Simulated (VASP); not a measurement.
# CdTe in VASP: a series of runs

CdTe is run at these levels: PBE+D3(BJ); tasks: single point.

Program: VASP 6.6.1. These are calculated values, not measurements. Logs are shortened: lines on timing, memory, paths and dates and some standing lists are left out, and cuts for length are marked.

## (1) The cell of the first run

The cell holds a slab with vacuum, 4 atoms: a = 4.680 Å, b = 4.680 Å, c = 18.560 Å, α = 90.00°, β = 90.00°, γ = 120.00°.

## (2) Single point, PBE+D3(BJ) (layers slid over each other, then relaxed in part)

Input file INCAR:

```
PREC = Accurate
ENCUT = 400
EDIFF = 1E-6
ISMEAR = 0
SIGMA = 0.05
LREAL = F
LASPH = T
NELM = 120
ALGO = Normal
ISIF = 2
LWAVE = F
LCHARG = T
LDIPOL = T
IDIPOL = 3
DIPOL = 0.5 0.5 0.350
GGA = PE
IVDW = 12
LELF = T
LVHAR = T
LVACPOTAV = T
NBANDS = 26
GGA_COMPAT = F
NELMDL = -8
```

Input file KPOINTS:

```
Automatic mesh
0
Gamma
  6 6 1
```

Input file POSCAR:

```
CdTe
1.0
    4.6795477151      0.0000000000      0.0000000000
   -2.3397738575      4.0526071995      0.0000000000
    0.0000000000      0.0000000000     18.5598975705
Cd Te
2 2
Direct
    0.3333333333      0.6666666666      0.2805930300
    1.0000000000      0.5000000000      0.4202534678
    0.6666666667      0.3333333334      0.2424582346
    0.6666666667      0.8333333333      0.4583739095
```

Potentials or basis: VASP PAW PBE potentials, release 64 (Cd, Te).

The run is started by

```bash
cat potpaw_PBE.64/Cd/POTCAR potpaw_PBE.64/Te/POTCAR > POTCAR
mpirun -np 1 vasp_std > vasp.out
```

OUTCAR:

```text
PREC = Accurate
   ENCUT = 400
   EDIFF = 1E-6
   ISMEAR = 0
   LREAL = F
   LASPH = T
   NELM = 120
   ISIF = 2
   GGA = PE
   IVDW = 12
   NELMDL = -8
 IVDW          = 12

 ion  position               nearest neighbor table
   1  0.333  0.667  0.281-   3 2.79   3 2.79   3 2.79   2 2.92   4 3.57
   2  0.000  0.500  0.420-   4 2.79   4 2.79   4 2.79   1 2.92   3 3.57
   3  0.667  0.333  0.242-   1 2.79   1 2.79   1 2.79   2 3.57
   4  0.667  0.833  0.458-   2 2.79   2 2.79   2 2.79   1 3.57

  LATTYP: Found a hexagonal cell.
 ALAT       =     4.6795477151
 C/A-ratio  =     3.9661733784

  Lattice vectors:

 A1 = (   4.6795477151,   0.0000000000,   0.0000000000)
 A2 = (  -2.3397738575,   4.0526071995,   0.0000000000)
 A3 = (   0.0000000000,   0.0000000000,  18.5598975705)

Analysis of symmetry for initial positions (statically):
=====================================================================
 Subroutine PRICEL returns:
 Original cell was already a primitive cell.

 Routine SETGRP: Setting up the symmetry group for a
 hexagonal supercell.

 Subroutine GETGRP returns: Found  2 space group operations
 (whereof  2 operations were pure point group operations)
 out of a pool of 24 trial point group operations.

The static configuration has the point symmetry C_1h.

Analysis of symmetry for dynamics (positions and initial velocities):
=====================================================================
 Subroutine PRICEL returns:
 Original cell was already a primitive cell.

 Routine SETGRP: Setting up the symmetry group for a
 hexagonal supercell.

 Subroutine GETGRP returns: Found  2 space group operations
 (whereof  2 operations were pure point group operations)
 out of a pool of 24 trial point group operations.

The dynamic configuration has the point symmetry C_1h.

 Subroutine INISYM returns: Found  2 space group operations
 (whereof  2 operations are pure point group operations),
 and found     1 'primitive' translations

----------------------------------------------------------------------------------------

                                     Primitive cell

  volume of cell :     351.9767

  direct lattice vectors                    reciprocal lattice vectors
     4.679547715  0.000000000  0.000000000     0.213695866  0.123377366  0.000000000
    -2.339773857  4.052607199  0.000000000     0.000000000  0.246754731  0.000000000
     0.000000000  0.000000000 18.559897570     0.000000000  0.000000000  0.053879608
[... 79 lines left out ...]
   NSW    =      0    number of steps for IOM
   IBRION =     -1    ionic relax: 0-MD 1-quasi-New 2-CG
   NFREE  =      0    steps in history (QN), initial steepest desc. (CG)
   ISIF   =      2    stress and relaxation
   ISYM   =      2    0-nonsym 1-usesym 2-fastsym
   POTIM  = 0.5000    time-step for ionic-motion
   TEBEG  =    0.0;   TEEND  =   0.0 temperature during run
   PSTRESS=    0.0 pullay stress
   NELECT =      36.0000    total number of electrons
   NUPDOWN=      -1.0000    fix difference up-down
   EMIN   =  10.00;   EMAX   =-10.00  energy-range for DOS
   EFERMI =   0.00;   METHOD = LEGACY
   ISMEAR =     0;   SIGMA  =   0.05  broadening in eV -4-tet -1-fermi 0-gaus
   EFERMI_NEDOS =   21; number of points for ismear=-14 and -15
   IALGO  =     38    algorithm
   IMIX   =      4    mixing-type and parameters
     AMIX     =   0.40;   BMIX     =  1.00
     AMIX_MAG =   1.60;   BMIX_MAG =  1.00
  volume/ion in A,a.u.               =      87.99       593.81
  Fermi-wavevector in a.u.,A,eV,Ry     =   0.765604  1.446782  7.975053  0.586150
  Thomas-Fermi vector in A             =   1.865761
   LORBIT       =      0    0 simple, 1 ext, 2 COOP (PROOUT), +10 PAW based schemes
   GGA     = PE    functional components
   LHFCALC =     F    Hartree Fock is set to
   AEXX    =    0.0000 exact exchange contribution
   IVDW    =    12    specifies the selected vdW correction
   LEPSILON=     F    determine dielectric tensor
   LRPA    =     F    only Hartree local field effects (RPA)
 non-spin polarized calculation
 Gauss-broadening in eV      SIGMA  =   0.05
  energy-cutoff  :      400.00
  volume of cell :      351.98
 maximum number of plane-waves:      6421
 NGX is ok and might be reduce to    32
   NGX = 15   NGY = 15   NGZ = 61

 number of electron      36.0000000 magnetization

 dipolmoment           0.000000      0.000000     -0.000042 electrons x Angstroem

 Free energy of the ion-electron system (eV)
  ---------------------------------------------------
  ext. energy  EPLUGINS =         0.00000000
  ---------------------------------------------------
  free energy    TOTEN  =        -8.78636001 eV

  energy without entropy =       -8.78636001  energy(sigma->0) =       -8.78636001

 E-fermi :  -2.4884     XC(G=0):  -3.8961

 val. band max:       -2.6973726843   @ k =   0.5000   0.0000   0.0000
 cond. band min:      -1.4430386358   @ k =   0.0000   0.0000   0.0000
 fundamental gap:      1.2543340485
 Fermi energy:        -2.4884321959

 k-point     1 :       0.0000    0.0000    0.0000
  band No.  band energies     occupation
      1     -13.2283      2.00000
      2     -13.0463      2.00000
      3     -10.9816      2.00000
      4     -10.9214      2.00000
      5     -10.8154      2.00000
      6     -10.8142      2.00000
[... 366 lines left out ...]
     25       3.9714      0.00000
     26       4.4778      0.00000

------------------------ aborting loop because EDIFF is reached ----------------------------------------

 Edisp (eV)   -0.98323

 E8    (eV) :    -0.4626

  FORCE on cell =-STRESS in cart. coord.  units (eV):
  Direction    XX          YY          ZZ          XY          YZ          ZX
  --------------------------------------------------------------------------------------
  -------------------------------------------------------------------------------------
  Total      -0.89316    -0.57727    -0.21465    -0.27357    -0.75278    -1.30385
  in kB      -4.06562    -2.62769    -0.97708    -1.24528    -3.42661    -5.93506
  external pressure =       -2.56 kB  Pullay stress =        0.00 kB

 VOLUME and BASIS-vectors are now :
 -----------------------------------------------------------------------------
  energy-cutoff  :      400.00
  volume of cell :      351.98
      direct lattice vectors                 reciprocal lattice vectors
     4.679547715  0.000000000  0.000000000     0.213695866  0.123377366  0.000000000
    -2.339773857  4.052607199  0.000000000     0.000000000  0.246754731  0.000000000
     0.000000000  0.000000000 18.559897570     0.000000000  0.000000000  0.053879608

 POSITION                                       TOTAL-FORCE (eV/Angst)
 -----------------------------------------------------------------------------------
      0.00000      2.70174      5.20778         0.317960      0.183574     -0.007728
     -1.16989      2.02630      7.79986        -0.317964     -0.183577      0.007126
      2.33977      1.35087      4.50000         0.119466      0.068974     -0.010335
      1.16989      3.37717      8.50737        -0.119463     -0.068972      0.010937
 -----------------------------------------------------------------------------------
    total drift:                               -0.000002     -0.000001     -0.000149

  FREE ENERGIE OF THE ION-ELECTRON SYSTEM (eV)
  ---------------------------------------------------
  free  energy   TOTEN  =        -9.7695934107 eV

  energy  without entropy=       -9.7695934107  energy(sigma->0) =       -9.76959341

 vacuum level on the upper side and lower side of the slab         2.973         2.974
```

stdout:

```text
POSCAR found type information on POSCAR CdTe
 POSCAR found :  2 types and       4 ions
 scaLAPACK will be used
 LDA part: xc-table for (Slater+PW92), standard interpolation
 POSCAR, INCAR and KPOINTS ok, starting setup
 FFT: planning ... GRIDC
 FFT: planning ... GRID_SOFT
 FFT: planning ... GRID
 WAVECAR not read
 entering main loop
 -----------------------------------------------------------------------------
|                                                                             |
|           W    W    AA    RRRRR   N    N  II  N    N   GGGG   !!!           |
|           W    W   A  A   R    R  NN   N  II  NN   N  G    G  !!!           |
|           W    W  A    A  R    R  N N  N  II  N N  N  G       !!!           |
|           W WW W  AAAAAA  RRRRR   N  N N  II  N  N N  G  GGG   !            |
|           WW  WW  A    A  R   R   N   NN  II  N   NN  G    G                |
|           W    W  A    A  R    R  N    N  II  N    N   GGGG   !!!           |
|                                                                             |
|     Did not find any points to average over, which means that no vacuum     |
|     field-free region was found. Please increase the size of  your cell     |
|     in the dimension of the dipole correction to obtain accurate            |
|     workfunction values.                                                    |
|                                                                             |
 -----------------------------------------------------------------------------
```

Wall time 2.6 min (1 thread of Intel Xeon (Emerald Rapids), shared host); peak memory 0.38 GiB.

What came out:

* Free energy: -9.7696 eV
* Largest force: 0.367 eV/Å
* Band gap on the k mesh: 1.25 eV (least direct gap 1.27 eV)
* Dispersion energy per atom: -0.246 eV

Forces in eV/Å, atoms in the order of the input:
```
Cd   0.318  0.184 -0.008
Cd  -0.318 -0.184  0.007
Te   0.119  0.069 -0.010
Te  -0.119 -0.069  0.011
```

Caveat: the cell differs from its parent crystal (layers slid over each other, then relaxed in part); spin-orbit coupling is left out, which moves the levels of the heavy elements.

[end of part 1 of 2]
